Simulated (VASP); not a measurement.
# Mg (P6_3/mmc) in VASP: single point with PBEsol+D3(BJ)

Aim: the single point of Mg with PBEsol+D3(BJ).

Program: VASP 6.6.1. These are calculated values, not measurements. Logs are shortened: lines on timing, memory, paths and dates and some standing lists are left out, and cuts for length are marked.

### 1 The cell of the first run

It takes space group P6_3/mmc (No. 194, hexagonal). Conventional cell: a = 3.132 Å, b = 3.132 Å, c = 5.019 Å, α = 90.00°, β = 90.00°, γ = 120.00°. Within 4.1 Å of Mg (site symmetry -6m2) lie 12 Mg at 3.09 to 3.13 Å.

### 2 Single point, PBEsol+D3(BJ)

Input file INCAR:

```
SYSTEM = Mg
ALGO = Normal ; EDIFF = 1E-6
ENCUT = 600 ; GGA = PS
GGA_COMPAT = .FALSE. ; ISIF = 2
ISMEAR = 0 ; IVDW = 12
LASPH = .TRUE. ; LCHARG = .FALSE.
LREAL = .FALSE. ; LWAVE = .FALSE.
NBANDS = 9 ; NELM = 120
PREC = Accurate ; SIGMA = 0.1
```

Input file KPOINTS:

```
k-points
0
G
  15 15 8
  0 0 0
```

Input file POSCAR:

```
Mg
1.0
    3.1320897922      0.0000000000      0.0000000000
   -1.5660448961      2.7124693270      0.0000000000
    0.0000000000      0.0000000000      5.0188826029
Mg
2
Direct
    0.3333333333      0.6666666667      0.2500000000
    0.6666666667      0.3333333333      0.7500000000
```

Potentials or basis: VASP PAW PBE potentials, release 64 (Mg).

Started as:

```bash
$ cat potpaw_PBE.64/Mg/POTCAR > POTCAR
$ mpirun -np 1 vasp_std > vasp.out
```

OUTCAR:

```text
SYSTEM = Mg
   EDIFF = 1E-6
   ENCUT = 600
   GGA = PS
   ISIF = 2
   ISMEAR = 0
   IVDW = 12
   LASPH = .TRUE.
   LREAL = .FALSE.
   NELM = 120
   PREC = Accurate
 IVDW          = 12

 ion  position               nearest neighbor table
   1  0.333  0.667  0.250-   2 3.09   2 3.09   2 3.09   2 3.09   2 3.09   2 3.09
   2  0.667  0.333  0.750-   1 3.09   1 3.09   1 3.09   1 3.09   1 3.09   1 3.09

  LATTYP: Found a hexagonal cell.
 ALAT       =     3.1320897922
 C/A-ratio  =     1.6024069985

  Lattice vectors:

 A1 = (   3.1320897922,   0.0000000000,   0.0000000000)
 A2 = (  -1.5660448961,   2.7124693270,   0.0000000000)
 A3 = (   0.0000000000,   0.0000000000,   5.0188826029)

Analysis of symmetry for initial positions (statically):
=====================================================================
 Subroutine PRICEL returns:
 Original cell was already a primitive cell.

 Routine SETGRP: Setting up the symmetry group for a
 hexagonal supercell.

 Subroutine GETGRP returns: Found 24 space group operations
 (whereof 12 operations were pure point group operations)
 out of a pool of 24 trial point group operations.

The static configuration has the point symmetry D_3d.
 The point group associated with its full space group is D_6h.

Analysis of symmetry for dynamics (positions and initial velocities):
=====================================================================
 Subroutine PRICEL returns:
 Original cell was already a primitive cell.

 Routine SETGRP: Setting up the symmetry group for a
 hexagonal supercell.

 Subroutine GETGRP returns: Found 24 space group operations
 (whereof 12 operations were pure point group operations)
 out of a pool of 24 trial point group operations.

The dynamic configuration has the point symmetry D_3d.
 The point group associated with its full space group is D_6h.

 Subroutine INISYM returns: Found 24 space group operations
 (whereof 12 operations are pure point group operations),
 and found     1 'primitive' translations

----------------------------------------------------------------------------------------

                                     Primitive cell

  volume of cell :      42.6389

  direct lattice vectors                    reciprocal lattice vectors
     3.132089792  0.000000000  0.000000000     0.319275649  0.184333882  0.000000000
    -1.566044896  2.712469327  0.000000000     0.000000000  0.368667763  0.000000000
     0.000000000  0.000000000  5.018882603     0.000000000  0.000000000  0.199247538

  length of vectors
     3.132089792  3.132089792  5.018882603     0.368667763  0.368667763  0.199247538

  position of ions in fractional coordinates (direct lattice)
     0.333333333  0.666666667  0.250000000
     0.666666667  0.333333333  0.750000000

  ion indices of the primitive-cell ions
   primitive index   ion index
                 1           1
                 2           2

----------------------------------------------------------------------------------------

 KPOINTS: k-points

Automatic generation of k-mesh.
 Grid dimensions read from file:
 generate k-points for:   15   15    8

 Generating k-lattice:

  Cartesian coordinates                     Fractional coordinates (reciprocal lattice)
     0.021285043  0.012288925  0.000000000     0.066666667 -0.000000000  0.000000000
     0.000000000  0.024577851  0.000000000     0.000000000  0.066666667  0.000000000
     0.000000000  0.000000000  0.024905942     0.000000000  0.000000000  0.125000000

  Length of vectors
     0.024577851  0.024577851  0.024905942

  Shift w.r.t. Gamma in fractional coordinates (k-lattice)
     0.000000000  0.000000000  0.000000000

 Subroutine IBZKPT returns following result:
 ===========================================

 Found    135 irreducible k-points:

 Following reciprocal coordinates:
            Coordinates               Weight
  0.000000  0.000000  0.000000      1.000000
  0.066667 -0.000000  0.000000      6.000000
  0.133333 -0.000000  0.000000      6.000000
  0.200000 -0.000000  0.000000      6.000000
  0.266667 -0.000000  0.000000      6.000000
  0.333333 -0.000000  0.000000      6.000000
[... 16 lines left out ...]
  0.333333  0.200000  0.000000     12.000000
  0.400000  0.200000  0.000000      6.000000
 [... further k-points ...]
   k-points           NKPTS =    135   k-points in BZ     NKDIM =    135   number of bands    NBANDS=      9
   number of dos      NEDOS =    301   number of ions     NIONS =      2
   total plane-waves  NPLWV =  31360
   dimension x,y,z NGX =    28 NGY =   28 NGZ =   40
   dimension x,y,z NGXF=    56 NGYF=   56 NGZF=   80
   ions per type =               2
   NGX,Y,Z   is equivalent  to a cutoff of  14.86, 14.86, 13.25 a.u.
   NGXF,Y,Z  is equivalent  to a cutoff of  29.72, 29.72, 26.50 a.u.
 SYSTEM =  Mg
   PREC   = accura    normal or accurate (medium, high low for compatibility)
   ISTART =      0    job   : 0-new  1-cont  2-samecut
   ICHARG =      2    charge: 1-file 2-atom 10-const
   ISPIN  =      1    spin polarized calculation?
   LNONCOLLINEAR =      F non collinear calculations
   LSORBIT =      F    spin-orbit coupling
   LASPH  =      T    aspherical Exc in radial PAW
   ENCUT  =  600.0 eV  44.10 Ry    6.64 a.u.   6.26  6.26 10.02*2*pi/ulx,y,z
   NELM   =    120;   NELMIN=  2; NELMDL= -5     # of ELM steps
   EDIFF  = 0.1E-05   stopping-criterion for ELM
   LREAL  =      F    real-space projection
   EDIFFG = 0.1E-04   stopping-criterion for IOM
   NSW    =      0    number of steps for IOM
   IBRION =     -1    ionic relax: 0-MD 1-quasi-New 2-CG
   NFREE  =      0    steps in history (QN), initial steepest desc. (CG)
   ISIF   =      2    stress and relaxation
   ISYM   =      2    0-nonsym 1-usesym 2-fastsym
   POTIM  = 0.5000    time-step for ionic-motion
   TEBEG  =    0.0;   TEEND  =   0.0 temperature during run
   PSTRESS=    0.0 pullay stress
   NELECT =       4.0000    total number of electrons
   NUPDOWN=      -1.0000    fix difference up-down
   EMIN   =  10.00;   EMAX   =-10.00  energy-range for DOS
   EFERMI =   0.00;   METHOD = LEGACY
   ISMEAR =     0;   SIGMA  =   0.10  broadening in eV -4-tet -1-fermi 0-gaus
   EFERMI_NEDOS =   21; number of points for ismear=-14 and -15
   IALGO  =     38    algorithm
   IMIX   =      4    mixing-type and parameters
     AMIX     =   0.40;   BMIX     =  1.00
     AMIX_MAG =   1.60;   BMIX_MAG =  1.00
  volume/ion in A,a.u.               =      21.32       143.87
  Fermi-wavevector in a.u.,A,eV,Ry     =   0.743863  1.405697  7.528536  0.553332
  Thomas-Fermi vector in A             =   1.839079
   LORBIT       =      0    0 simple, 1 ext, 2 COOP (PROOUT), +10 PAW based schemes
   GGA     = PS    functional components
   LHFCALC =     F    Hartree Fock is set to
   AEXX    =    0.0000 exact exchange contribution
   IVDW    =    12    specifies the selected vdW correction
   LEPSILON=     F    determine dielectric tensor
   LRPA    =     F    only Hartree local field effects (RPA)
 non-spin polarized calculation
 Gauss-broadening in eV      SIGMA  =   0.10
  energy-cutoff  :      600.00
  volume of cell :       42.64
 maximum number of plane-waves:      1440
 NGX is ok and might be reduce to    28

 number of electron       4.0000000 magnetization

 Free energy of the ion-electron system (eV)
  ---------------------------------------------------
  ext. energy  EPLUGINS =         0.00000000
  ---------------------------------------------------
  free energy    TOTEN  =        -3.43473175 eV

  energy without entropy =       -3.43023621  energy(sigma->0) =       -3.43248398

 E-fermi :   2.9832     XC(G=0):  -8.7688

 val. band max:        2.9761028379   @ k =   0.2667   0.2667   0.2500
 cond. band min:       2.9870475727   @ k =   0.2667   0.0667   0.0000
 fundamental gap:      0.0109447348
 Fermi energy:         2.9831972603

 k-point     1 :       0.0000    0.0000    0.0000
  band No.  band energies     occupation
      1      -4.2668      2.00000
      2       1.2529      2.00000
      3       1.8770      2.00000
      4      14.2026      0.00000
      5      14.2026      0.00000
      6      14.4426      0.00000
      7      14.4426      0.00000
      8      15.2992      0.00000
      9      16.9775      0.00000

 k-point     2 :       0.0667   -0.0000    0.0000
  band No.  band energies     occupation
      1      -4.1757      2.00000
      2       1.3352      2.00000
      3       1.9648      2.00000
      4      12.4382      0.00000
      5      13.2723      0.00000
      6      14.1020      0.00000
      7      15.4926      0.00000
      8      16.1722      0.00000
      9      17.2710      0.00000

 k-point     3 :       0.1333   -0.0000    0.0000
  band No.  band energies     occupation
      1      -3.9028      2.00000
      2       1.5825      2.00000
      3       2.2255      2.00000
      4      10.3307      0.00000
      5      12.3759      0.00000
      6      13.1008      0.00000
      7      15.2394      0.00000
      8      16.0985      0.00000
      9      16.6100      0.00000

 k-point     4 :       0.2000   -0.0000    0.0000
  band No.  band energies     occupation
      1      -3.4498      2.00000
      2       1.9951      2.00000
      3       2.6493      2.00000
      4       8.3154      0.00000
      5      11.6272      0.00000
      6      12.0413      0.00000
      7      13.2193      0.00000
      8      14.8406      0.00000
      9      16.2706      0.00000
[... 205 lines left out ...]
 k-point    22 :       0.2667    0.2000    0.0000
  band No.  band energies     occupation
      1      -0.9562      2.00000
      2       3.8911      0.00000
      3       4.3123      0.00000
      4       4.8987      0.00000
      5       6.2552      0.00000
      6       9.2848      0.00000
      7      10.5459      0.00000
      8      10.6607      0.00000
      9      12.1261      0.00000

 k-point    23 :       0.3333    0.2000    0.0000
  band No.  band energies     occupation
      1       0.0891      2.00000
      2       2.6156      2.00000
      3       4.8995      0.00000
      4       5.3050      0.00000
      5       6.6303      0.00000
      6       7.8165      0.00000
      7       9.3334      0.00000
      8      10.3768      0.00000
      9      11.8280      0.00000

 k-point    24 :       0.4000    0.2000    0.0000
  band No.  band energies     occupation
      1       1.2490      2.00000
      2       1.3279      2.00000
      3       4.8986      0.00000
      4       6.3230      0.00000
      5       6.6352      0.00000
      6       7.0644      0.00000
      7       8.6634      0.00000
      8      10.2865      0.00000
      9      11.7355      0.00000

 [... further k-points ...]

------------------------ aborting loop because EDIFF is reached ----------------------------------------

 Edisp (eV)   -0.56485

 E8    (eV) :    -0.3748

  FORCE on cell =-STRESS in cart. coord.  units (eV):
  Direction    XX          YY          ZZ          XY          YZ          ZX
  --------------------------------------------------------------------------------------
  -------------------------------------------------------------------------------------
  Total       0.00077     0.00077    -0.00347     0.00000     0.00000     0.00000
  in kB       0.02909     0.02909    -0.13051     0.00000     0.00000     0.00000
  external pressure =       -0.02 kB  Pullay stress =        0.00 kB

 VOLUME and BASIS-vectors are now :
 -----------------------------------------------------------------------------
  energy-cutoff  :      600.00
  volume of cell :       42.64
      direct lattice vectors                 reciprocal lattice vectors
     3.132089792  0.000000000  0.000000000     0.319275649  0.184333882  0.000000000
    -1.566044896  2.712469327  0.000000000     0.000000000  0.368667763  0.000000000
     0.000000000  0.000000000  5.018882603     0.000000000  0.000000000  0.199247538

 POSITION                                       TOTAL-FORCE (eV/Angst)
 -----------------------------------------------------------------------------------
     -0.00000      1.80831      1.25472        -0.000000      0.000000      0.000000
      1.56604      0.90416      3.76416         0.000000     -0.000000      0.000000
 -----------------------------------------------------------------------------------
    total drift:                                0.000000     -0.000000      0.000000

  FREE ENERGIE OF THE ION-ELECTRON SYSTEM (eV)
  ---------------------------------------------------
  free  energy   TOTEN  =        -3.9995771180 eV

  energy  without entropy=       -3.9950815735  energy(sigma->0) =       -3.99732935
```

It took 38 s on 1 thread of Intel Xeon 8481C, shared host; peak memory 0.23 GiB.

Results:

- Free energy: -3.9996 eV
- Pressure: 0.0 GPa
- Band gap on the k mesh: zero (bands 2 and 3 overlap by 2.01 eV)
- Dispersion energy per atom: -0.282 eV

Caveat: the PAW data sets were made with another functional, which shifts forces and pressure a little.
